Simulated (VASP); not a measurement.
# C (Fd-3m) in VASP: further runs, part 2 of 3

VASP 6.6.1.

### Step 3. G0W0 quasiparticle levels, PBE

The input, POSCAR:

```
C
1.0
    0.0000000000      1.7835000000      1.7835000000
    1.7835000000      0.0000000000      1.7835000000
    1.7835000000      1.7835000000      0.0000000000
C
2
Direct
    0.0000000000      0.0000000000      0.0000000000
    0.2500000000      0.2500000000      0.2500000000
```

The input, INCAR.step1:

```
SYSTEM = C
ALGO = Normal
EDIFF = 1E-8
ENCUT = 500
GGA = PE
ISMEAR = 0
LASPH = .TRUE.
LCHARG = .FALSE.
LREAL = .FALSE.
LWAVE = .TRUE.
NELM = 100
PREC = Accurate
SIGMA = 0.01
```

The input, INCAR.step2:

```
SYSTEM = C
ALGO = Exact
EDIFF = 1E-8
ENCUT = 500
GGA = PE
ISMEAR = 0
ISTART = 1
LASPH = .TRUE.
LCHARG = .FALSE.
LOPTICS = .TRUE.
LREAL = .FALSE.
LWAVE = .TRUE.
NBANDS = 444
NELM = 1
PREC = Accurate
SIGMA = 0.01
```

The input, INCAR.step3:

```
SYSTEM = C
ALGO = EVGW0
EDIFF = 1E-8
ENCUT = 500
ENCUTGW = 200
GGA = PE
ISMEAR = 0
ISTART = 1
LASPH = .TRUE.
LCHARG = .FALSE.
LREAL = .FALSE.
LWAVE = .FALSE.
NBANDS = 444
NBANDSGW = 12
NELMGW = 1
NOMEGA = 48
PREC = Accurate
PRECFOCK = Fast
SIGMA = 0.01
```

The input, KPOINTS:

```
k-points
0
G
  2 2 2
  0 0 0
```

Potentials or basis: VASP PAW PBE potentials, release 64 (C_GW).

On the command line:

```bash
$ cat potpaw_PBE.64/C_GW/POTCAR > POTCAR
$ cp INCAR.step1 INCAR
$ mpirun -np 1 vasp_std > vasp.out
$ cp INCAR.step2 INCAR
$ mpirun -np 1 vasp_std > vasp.out
$ cp INCAR.step3 INCAR
$ mpirun -np 1 vasp_std > vasp.out
```

OUTCAR:

```text
SYSTEM = C
   EDIFF = 1E-8
   ENCUT = 500
   ENCUTGW = 200
   GGA = PE
   ISMEAR = 0
   ISTART = 1
   LASPH = .TRUE.
   LREAL = .FALSE.
   NELMGW = 1
   PREC = Accurate
   PRECFOCK = Fast

 ion  position               nearest neighbor table
   1  0.000  0.000  0.000-   2 1.54   2 1.54   2 1.54   2 1.54
   2  0.250  0.250  0.250-   1 1.54   1 1.54   1 1.54   1 1.54

  LATTYP: Found a face centered cubic cell.
 ALAT       =     3.5670000000

  Lattice vectors:

 A1 = (   0.0000000000,   1.7835000000,   1.7835000000)
 A2 = (   1.7835000000,   0.0000000000,   1.7835000000)
 A3 = (   1.7835000000,   1.7835000000,   0.0000000000)

Analysis of symmetry for initial positions (statically):
=====================================================================
 Subroutine PRICEL returns:
 Original cell was already a primitive cell.

 Routine SETGRP: Setting up the symmetry group for a
 face centered cubic supercell.

 Subroutine GETGRP returns: Found 48 space group operations
 (whereof 24 operations were pure point group operations)
 out of a pool of 48 trial point group operations.

The static configuration has the point symmetry T_d .
 The point group associated with its full space group is O_h .

Analysis of symmetry for dynamics (positions and initial velocities):
=====================================================================
 Subroutine PRICEL returns:
 Original cell was already a primitive cell.

 Routine SETGRP: Setting up the symmetry group for a
 face centered cubic supercell.

 Subroutine GETGRP returns: Found 48 space group operations
 (whereof 24 operations were pure point group operations)
 out of a pool of 48 trial point group operations.

The dynamic configuration has the point symmetry T_d .
 The point group associated with its full space group is O_h .

 Subroutine INISYM returns: Found 48 space group operations
 (whereof 24 operations are pure point group operations),
 and found     1 'primitive' translations

----------------------------------------------------------------------------------------

                                     Primitive cell

  volume of cell :      11.3462

  direct lattice vectors                    reciprocal lattice vectors
     0.000000000  1.783500000  1.783500000    -0.280347631  0.280347631  0.280347631
     1.783500000  0.000000000  1.783500000     0.280347631 -0.280347631  0.280347631
     1.783500000  1.783500000  0.000000000     0.280347631  0.280347631 -0.280347631

  length of vectors
     2.522249888  2.522249888  2.522249888     0.485576341  0.485576341  0.485576341

  position of ions in fractional coordinates (direct lattice)
     0.000000000  0.000000000  0.000000000
     0.250000000  0.250000000  0.250000000

  ion indices of the primitive-cell ions
   primitive index   ion index
                 1           1
                 2           2

----------------------------------------------------------------------------------------

 KPOINTS: k-points

Automatic generation of k-mesh.
 Grid dimensions read from file:
 generate k-points for:    2    2    2

 Generating k-lattice:

  Cartesian coordinates                     Fractional coordinates (reciprocal lattice)
    -0.140173816  0.140173816  0.140173816     0.500000000  0.000000000  0.000000000
     0.140173816 -0.140173816  0.140173816     0.000000000  0.500000000  0.000000000
     0.140173816  0.140173816 -0.140173816     0.000000000  0.000000000  0.500000000

  Length of vectors
     0.242788170  0.242788170  0.242788170

  Shift w.r.t. Gamma in fractional coordinates (k-lattice)
     0.000000000  0.000000000  0.000000000

 Subroutine IBZKPT returns following result:
 ===========================================

 Found      3 irreducible k-points:

 Following reciprocal coordinates:
            Coordinates               Weight
  0.000000  0.000000  0.000000      1.000000
  0.500000  0.000000  0.000000      4.000000
  0.500000  0.500000  0.000000      3.000000
   k-points           NKPTS =      3   k-points in BZ     NKDIM =      8   number of bands    NBANDS=    444
   number of dos      NEDOS =    301   number of ions     NIONS =      2
   total plane-waves  NPLWV =   5832
   dimension x,y,z NGX =    18 NGY =   18 NGZ =   18
   dimension x,y,z NGXF=    36 NGYF=   36 NGZF=   36
   ions per type =               2
   NGX,Y,Z   is equivalent  to a cutoff of  11.86, 11.86, 11.86 a.u.
   NGXF,Y,Z  is equivalent  to a cutoff of  23.73, 23.73, 23.73 a.u.
 SYSTEM =  C
   PREC   = accura    normal or accurate (medium, high low for compatibility)
   ISTART =      1    job   : 0-new  1-cont  2-samecut
   ICHARG =      0    charge: 1-file 2-atom 10-const
   ISPIN  =      1    spin polarized calculation?
   LNONCOLLINEAR =      F non collinear calculations
   LSORBIT =      F    spin-orbit coupling
   LASPH  =      T    aspherical Exc in radial PAW
   ENCUT  =  500.0 eV  36.75 Ry    6.06 a.u.   4.60  4.60  4.60*2*pi/ulx,y,z
   NELM   =     60;   NELMIN=  2; NELMDL=  0     # of ELM steps
   EDIFF  = 0.1E-07   stopping-criterion for ELM
   LREAL  =      F    real-space projection
   EDIFFG = 0.1E-06   stopping-criterion for IOM
   NSW    =      0    number of steps for IOM
   IBRION =     -1    ionic relax: 0-MD 1-quasi-New 2-CG
   NFREE  =      0    steps in history (QN), initial steepest desc. (CG)
   ISIF   =      0    stress and relaxation
   ISYM   =      3    0-nonsym 1-usesym 2-fastsym
   POTIM  = 0.5000    time-step for ionic-motion
   TEBEG  =    0.0;   TEEND  =   0.0 temperature during run
   PSTRESS=    0.0 pullay stress
   NELECT =       8.0000    total number of electrons
   NUPDOWN=      -1.0000    fix difference up-down
   EMIN   =  10.00;   EMAX   =-10.00  energy-range for DOS
   EFERMI =   0.00;   METHOD = LEGACY
   ISMEAR =     0;   SIGMA  =   0.01  broadening in eV -4-tet -1-fermi 0-gaus
   EFERMI_NEDOS =   21; number of points for ismear=-14 and -15
   IALGO  =     38    algorithm
   IMIX   =      4    mixing-type and parameters
     AMIX     =   0.40;   BMIX     =  1.00
     AMIX_MAG =   1.60;   BMIX_MAG =  1.00
  volume/ion in A,a.u.               =       5.67        38.28
  Fermi-wavevector in a.u.,A,eV,Ry     =   1.457097  2.753514 28.886949  2.123131
  Thomas-Fermi vector in A             =   2.573938
   LORBIT       =      0    0 simple, 1 ext, 2 COOP (PROOUT), +10 PAW based schemes
   GGA     = PE    functional components
   LHFCALC =     T    Hartree Fock is set to
   PRECFOCK=fast      Normal, Fast or Accurate (Low or Medium for compatibility)
   ENCUT4O =  -1.0   cutoff for four orbital integrals eV
   NKREDX  =     1    reduce k-point grid by
   NKREDY  =     1    reduce k-point grid by
   NKREDZ  =     1    reduce k-point grid by
   AEXX    =    1.0000 exact exchange contribution
   HFSCREEN=    0.0000 screening length (either q_TF or 0.3 A-1)
   HFSCREENC=   0.0000 screening length for correlation (either q_TF or 0.3 A-1)
   ENCUTFOCK=  -1.0 apply spherical cutoff to Coloumb kernel
   IVDW    =     0    specifies the selected vdW correction
   LEPSILON=     F    determine dielectric tensor
   LRPA    =     F    only Hartree local field effects (RPA)
   LRPAFORCE           =     F    calculate RPA forces
   ENCUTGW             = 200.0    cutoff for response function in eV
   ENCUTGWSOFT         = 160.0    soft cutoff for Coulomb kernel in GW response function in eV
   ENCUTLF             =  -1.0    cutoff for local field effects
   NELMGW              =     1    number of iterations in solving QP/BSE equation
   NELMHF              =     1    number of iterations in the inner HF iteration
   NKREDLFX            =     1    NKREDLFY  =   1   NKREDLFZ  =   1
 non-spin polarized calculation
 Gauss-broadening in eV      SIGMA  =   0.01
  energy-cutoff  :      500.00
  volume of cell :       11.35
 maximum number of plane-waves:       302
  NGX = 12; NGY = 12; NGZ = 12
   NGX =  9   NGY =  9   NGZ =  9
 maximum number of plane-waves:        76

 QP shifts <psi_nk| G(iteration)W_0 |psi_nk>: iteration 1
 for sc-GW calculations column KS-energies equals QP-energies in previous step
 and V_xc(KS)=  KS-energies - (<T + V_ion + V_H > + <T+V_H+V_ion>^1  + <V_x>^1)

 k-point   1 :       0.0000    0.0000    0.0000
  band No.  KS-energies  QP-energies   sigma(KS)   V_xc(KS)     V^pw_x(r,r')   Z            occupation Imag(sigma)

      1     -11.4776     -13.3600     -17.1769     -14.6954     -25.1098       0.7586       2.0000       1.6096
      2      10.1498       9.3517     -17.8548     -16.8717     -21.2529       0.8119       2.0000       0.1373
      3      10.1498       9.3517     -17.8548     -16.8717     -21.2529       0.8119       2.0000       0.1373
      4      10.1498       9.3517     -17.8548     -16.8717     -21.2529       0.8119       2.0000       0.1373
      5      15.6456      16.3576     -14.5902     -15.4727      -8.0420       0.8067       0.0000      -0.1947
      6      15.6456      16.3576     -14.5902     -15.4727      -8.0420       0.8067       0.0000      -0.1947
      7      15.6456      16.3576     -14.5902     -15.4727      -8.0420       0.8067       0.0000      -0.1947
      8      23.4634      23.8575     -15.8101     -16.3300      -7.0290       0.7582       0.0000      -0.5047
      9      29.2469      28.9137     -12.0000     -11.5901      -4.0328       0.8131       0.0000      -0.5658
     10      36.4085      36.8397     -13.2628     -13.8003      -5.5976       0.8022       0.0000      -0.4678
     11      36.4085      36.8397     -13.2628     -13.8003      -5.5976       0.8022       0.0000      -0.4678
     12      37.3600      37.3538     -11.2385     -11.2309      -2.9701       0.8156       0.0000      -0.9722

 k-point   2 :       0.5000    0.0000    0.0000
  band No.  KS-energies  QP-energies   sigma(KS)   V_xc(KS)     V^pw_x(r,r')   Z            occupation Imag(sigma)
[... 17 lines left out ...]
      1      -2.7201      -4.2821     -17.3893     -15.5207     -23.1138       0.8359       2.0000       0.6777
      2      -2.7201      -4.2821     -17.3893     -15.5207     -23.1138       0.8359       2.0000       0.6777
      3       3.7678       2.7954     -16.9782     -15.7593     -21.2582       0.7977       2.0000       0.2232
      4       3.7678       2.7954     -16.9782     -15.7593     -21.2582       0.7977       2.0000       0.2232
      5      14.7103      14.7330     -13.3087     -13.3365      -6.8475       0.8162       0.0000      -0.1806
      6      14.7103      14.7330     -13.3087     -13.3365      -6.8475       0.8162       0.0000      -0.1806
      7      27.0104      28.3124     -15.4856     -17.0435      -6.8219       0.8358       0.0000      -0.7028
      8      27.0104      28.3124     -15.4856     -17.0435      -6.8219       0.8358       0.0000      -0.7028
      9      33.3666      34.0896     -14.2664     -15.1800      -5.2072       0.7914       0.0000      -0.7951
     10      33.3666      34.0896     -14.2664     -15.1800      -5.2072       0.7914       0.0000      -0.7951
     11      42.3069      42.7476     -12.5498     -13.0865      -4.5151       0.8211       0.0000      -0.8054
     12      42.3069      42.7476     -12.5498     -13.0865      -4.5151       0.8211       0.0000      -0.8054
```

It used 6 s of CPU time on 1 thread of AMD EPYC 7R13 Processor (Zen 3), on a shared host.

Results:

| Property | Result |
| --- | --- |
| Quasiparticle gap | 5.38 eV |
| Least direct quasiparticle gap | 7.01 eV |
| Band gap of the starting levels on the mesh | 4.56 eV |
| Least direct gap of the starting levels on the mesh | 5.50 eV |

Caveat: the k points lie up to 1.53 Å⁻¹ apart, too coarse for converged energies, forces and pressures; bands, screening cutoff and mesh are small and nothing is extrapolated, so the quasiparticle values aren't converged.

(Part 2 of 3 ends here.)
